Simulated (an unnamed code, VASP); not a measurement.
MnInSe2I in VASP and in the unnamed code

The input INCAR:

```
  PREC = Accurate
  ENCUT = 520
  EDIFF = 1E-6
  ISMEAR = -1
  SIGMA = 0.1
  LREAL = False
  LASPH = True
  NELM = 60
  ALGO = Normal
  ISIF = 2
  LWAVE = False
  LCHARG = True
  GGA = PE
  LELF = True
  LVHAR = True
  NBANDS = 56
```

KPOINTS

```
Automatic mesh
0
Gamma
  7 7 3
```

File POSCAR:

```
MnInSe2I
1.0
    0.0000000000      3.9916290000      0.0000000000
    6.5864490000     -1.9958140000      0.0000000000
    0.2215130000      0.0000000000     -9.9917020000
I In Se Mn
2 2 4 2
Direct
    0.3633600000      0.7267200000      0.9229000000
    0.6366400000      0.2732800000      0.0771000000
    0.2938500000      0.5877000000      0.3152400000
    0.7061500000      0.4123000000      0.6847600000
    0.0744200000      0.1488400000      0.7419900000
    0.9255800000      0.8511600000      0.2580100000
    0.3611000000      0.7222000000      0.5547700000
    0.6389000000      0.2778000000      0.4452300000
    0.0000000000      0.0000000000      0.5000000000
    0.0000000000      0.0000000000      0.0000000000
```

Input for the unnamed code:

```yaml
crystal:
  lattice:
    - [0.0, 3.991629, 0.0]
    - [6.586449, -1.995814, 0.0]
    - [0.221513, 0.0, -9.991702]
  atoms:
    - { symbol: I, position: [0.36336, 0.72672, 0.9229] }
    - { symbol: I, position: [0.63664, 0.27328, 0.0771] }
    - { symbol: In, position: [0.29385, 0.5877, 0.31524] }
    - { symbol: In, position: [0.70615, 0.4123, 0.68476] }
    - { symbol: Se, position: [0.07442, 0.14884, 0.74199] }
    - { symbol: Se, position: [0.92558, 0.85116, 0.25801] }
    - { symbol: Se, position: [0.3611, 0.7222, 0.55477] }
    - { symbol: Se, position: [0.6389, 0.2778, 0.44523] }
    - { symbol: Mn, position: [0.0, 0.0, 0.5] }
    - { symbol: Mn, position: [0.0, 0.0, 0.0] }
  symmetry: { tolerance: 0.0003 }
kpoints:
  mp_grid: { grid: [7, 7, 3], shift: [0, 0, 0] }
  band_path:
    path:
      - [0.0, 0.0, 0.0]
      - [0.54593261, -0.2729663, 0.0]
      - [0.45406739, -0.7270337, 0.0]
      - [0.0, -0.5, 0.0]
      - [0.0, 0.0, 0.0]
      - [0.0, -0.5, -0.5]
      - [0.45540926, -0.72770463, -0.5]
      - [0.54459074, -0.27229537, -0.5]
      - [0.0, 0.0, -0.5]
      - [0.0, 0.0, 0.0]
      - [0.5, -0.5, -0.5]
    npoints: 6
magnetization:
  spin_polarized: false
scf:
  occupations: { method: fermi_dirac }
  lower_state_search: "off"
  max_iter: 200
hamiltonian:
  pseudopotentials: { kind: paw }
  xc: pbe
basis:
  ecutwfc: 420
  fft_grid_basis: typed
output:
  forces: true
  stress: true
  eigenvalues: true
  populations: true
  elf: true
  write_potential: true
  volumetric_format: npy
  dos:
    e_range: [-12, 8]
    de: 0.05
    projected: { site_lists: { I: [I], In: [In], Mn: [Mn], Se: [Se] } }
checkpoint:
  read: saved_state
```

Alike in both runs: task single point; functional PBE; k mesh 7 × 7 × 3; no spin polarisation.

|  | VASP | unnamed code |
| --- | --- | --- |
| version | VASP 6.6.1 | unnamed code |
| potentials or method | VASP PAW PBE potentials, release 64 (I, In_d, Se, Mn_pv) | PAW plane waves |
| plane-wave cutoff (eV) | 520 | 420 |
| occupations | fermi-dirac, width 0.1 eV | fermi-dirac |
| valence electrons in the cell | 90 | 154 |

|  | VASP | unnamed code | unnamed code less VASP |
| --- | --- | --- | --- |
| pressure (GPa) | -4.1 | -4.2 | -0.09 |
| traceless stress, the component that is largest in VASP (GPa) | 1.16 | 1.13 | -0.029 |
| rms of the force components (eV/Å) | 0.649 | 0.649 | +0.0003 |

Atom by atom the forces differ by 0.004 eV/Å (rms over components). VASP's potentials hold 90 valence electrons a cell and the unnamed code's 154, so a difference there can come from the potentials and not from the codes.

Spin-orbit coupling is off throughout.
